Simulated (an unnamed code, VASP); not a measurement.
## Ti2C in VASP and in the unnamed code

Contents of INCAR:

```
SYSTEM = Ti2C
  PREC = Accurate
  ENCUT = 520
  EDIFF = 1E-6
  ISMEAR = -1
  SIGMA = 0.05
  LREAL = .FALSE.
  LASPH = .TRUE.
  NELM = 100
  ALGO = Normal
  ISIF = 2
  LWAVE = .FALSE.
  LCHARG = .FALSE.
  GGA = PS
  NBANDS = 21
```

File KPOINTS:

```
regular mesh
0
G
  10 10 10
  0 0 0
```

The input POSCAR:

```
Ti2C
1.0
    1.5509017776      0.8954135587      4.8456500522
   -1.5509017776      0.8954135587      4.8456500522
    0.0000000000     -1.7908271176      4.8456500522
Ti C
2 1
Direct
    0.7545021700      0.7545021700      0.7545021700
    0.2454978300      0.2454978300      0.2454978300
    0.5000000000      0.5000000000      0.5000000000
```

Contents of input.yaml:

```yaml
crystal:
  lattice:
    - [1.5509017776, 0.8954135587, 4.8456500522]
    - [-1.5509017776, 0.8954135587, 4.8456500522]
    - [0.0, -1.7908271176, 4.8456500522]
  atoms:
    - { symbol: Ti, position: [0.75450217, 0.75450217, 0.75450217] }
    - { symbol: Ti, position: [0.24549783, 0.24549783, 0.24549783] }
    - { symbol: C, position: [0.5, 0.5, 0.5] }
hamiltonian:
  xc: pbesol
  pseudopotentials: { kind: paw }
kpoints:
  mp_grid: { grid: [10, 10, 10] }
scf:
  occupations: { method: fermi_dirac, width: 0.05 }
output:
  forces: true
  stress: true
  eigenvalues: true
  write_density: true
  write_potential: true
  elf: true
  volumetric_format: npy
```

Alike in both runs: task single point; functional PBEsol; k mesh 10 × 10 × 10; occupations fermi-dirac, width 0.05 eV; no spin polarisation.

|  | VASP | unnamed code |
| --- | --- | --- |
| version | VASP 6.6.1 | unnamed code |
| potentials or method | VASP PAW PBE potentials, release 64 (Ti_sv, C) | unnamed-code PAW |
| plane-wave cutoff (eV) | 520 | 420 |
| valence electrons in the cell | 28 | 28 |

|  | VASP | unnamed code | unnamed code less VASP |
| --- | --- | --- | --- |
| gap on the k mesh at the Fermi level (eV) | none | none | - |
| pressure (GPa) | -7.8 | -8.0 | -0.16 |
| traceless stress, the component that is largest in VASP (GPa) | 0.51 | 0.53 | +0.023 |
| rms of the force components (eV/Å) | 0.173 | 0.185 | +0.0111 |

VASP's potentials were made for PBE, not for PBEsol. Atom by atom the forces differ by 0.011 eV/Å (rms over components). A gap of «none» marks a metal or a gap that the smearing closes.

Cost of the runs:

|  | VASP | unnamed code |
| --- | --- | --- |
| wall time | not given | 4.2 s |
| run on | 1 core | 1 thread |
| processor | Intel Xeon Platinum 8488C (Sapphire Rapids) | Intel Xeon at 2.3 GHz |
| launch command | `mpirun -np 1 vasp_std > vasp.out` | `dft run input.yaml --threads 1 --pin off --max-ram 3584MiB --backend cpu --events-out ev --progress --plain --runs-dir out` |

Each time is that of a single run on a host shared with other jobs, which can slow it. A run may also have computed things that aren't shown. The unnamed code was a development build.
